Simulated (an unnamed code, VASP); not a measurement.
**Two plane-wave programs on WSeS**

File INCAR:

```
SYSTEM = WSeS
PREC = Accurate
ENCUT = 400
EDIFF = 1E-6
ISMEAR = 0
SIGMA = 0.04
LREAL = .False.
LASPH = .True.
NELM = 120
ALGO = Normal
ISIF = 2
LWAVE = .False.
LCHARG = .False.
LDIPOL = .True.
IDIPOL = 3
DIPOL = 0.5 0.5 0.635
GGA = PS
IVDW = 13
NBANDS = 20
GGA_COMPAT = .False.
NELMDL = -8
```

The input KPOINTS:

```
Automatic mesh
0
Gamma
  12 12 1
  0 0 0
```

The input POSCAR:

```
WSeS
1.0
    3.1601062658      0.0000000000      0.0000000000
   -1.5800531329      2.7367323049      0.0000000000
    0.0000000000      0.0000000000     24.5400000000
S W Se
1 1 1
Direct
    0.6666666667      0.3333333333      0.5692508515
    0.3333333333      0.6666666667      0.6323015322
    0.6666666667      0.3333333333      0.7024806964
```

Input for the unnamed code:

```yaml
crystal:
  lattice:
    - [3.1601062658, 0.0, 0.0]
    - [-1.5800531329, 2.7367323049, 0.0]
    - [0.0, 0.0, 24.54]
  atoms:
    - { symbol: S, position: [0.6666666667, 0.3333333333, 0.5692508515] }
    - { symbol: W, position: [0.3333333333, 0.6666666667, 0.6323015322] }
    - { symbol: Se, position: [0.6666666667, 0.3333333333, 0.7024806964] }
basis:
  ecutwfc: 420
kpoints:
  mp_grid: { grid: [12, 12, 1] }
hamiltonian:
  xc: pbesol
  dispersion: d4
  pseudopotentials: { kind: paw, paw: { folder: soft_1 } }
scf:
  occupations: { method: gaussian, width: 0.04 }
  n_extra_bands: 7
  max_iter: 160
output:
  forces: true
  eigenvalues: true
  write_density: true
  write_potential: true
  elf: true
  volumetric_format: npy
efield:
  axis: 3
  dipole_correction: true
```

Alike in both runs: task single point; functional PBEsol; dispersion D4; k mesh 12 × 12 × 1; occupations gaussian, width 0.04 eV; no spin polarisation.

|  | VASP | unnamed code |
| --- | --- | --- |
| version | VASP 6.6.1 | unnamed code |
| potentials or method | VASP PAW PBE potentials, release 64 (S, W_sv, Se), cutoff 400 eV | scalar-relativistic, plane waves, PAW |
| valence electrons in the cell | 26 | 36 |

The unnamed code gave:

| Property | Result |
| --- | --- |
| gap on the k mesh at the Fermi level (eV) | 1.76 |
| least direct gap on the mesh (eV) | 2.04 |
| rms of the force components (eV/Å) | 0.013 |

**Question.** Which values does VASP return?

**Answer.** gap on the k mesh at the Fermi level (eV): 1.76; least direct gap on the mesh (eV): 2.04; rms of the force components (eV/Å): 0.027.

VASP's potentials were made for PBE, not for PBEsol, and the unnamed code warns of the same on its side. Atom by atom the forces differ by 0.026 eV/Å (rms over components). VASP's potentials hold 26 valence electrons a cell and the unnamed code's 36, so a difference there can come from the potentials and not from the codes. The unnamed code's warnings: xc potential rough in thin density.

Spin-orbit coupling is off throughout.

How long it took:

|  | unnamed code | VASP |
| --- | --- | --- |
| wall time | 7.1 s | not given |
| run on | 2 threads | 1 core |
| processor | Arm Neoverse V2 | AMD EPYC 7R13 (Zen 3) |
| launch command | `dft run input.yaml --threads 2 --pin off --max-ram 5120MiB --backend cpu --events-out ev --progress --plain --runs-dir out` | `mpirun -np 1 vasp_std > vasp.out` |

Each run was timed once on a host shared with other jobs, which can slow it. A run may also have computed things that aren't shown. The unnamed code was a development build.
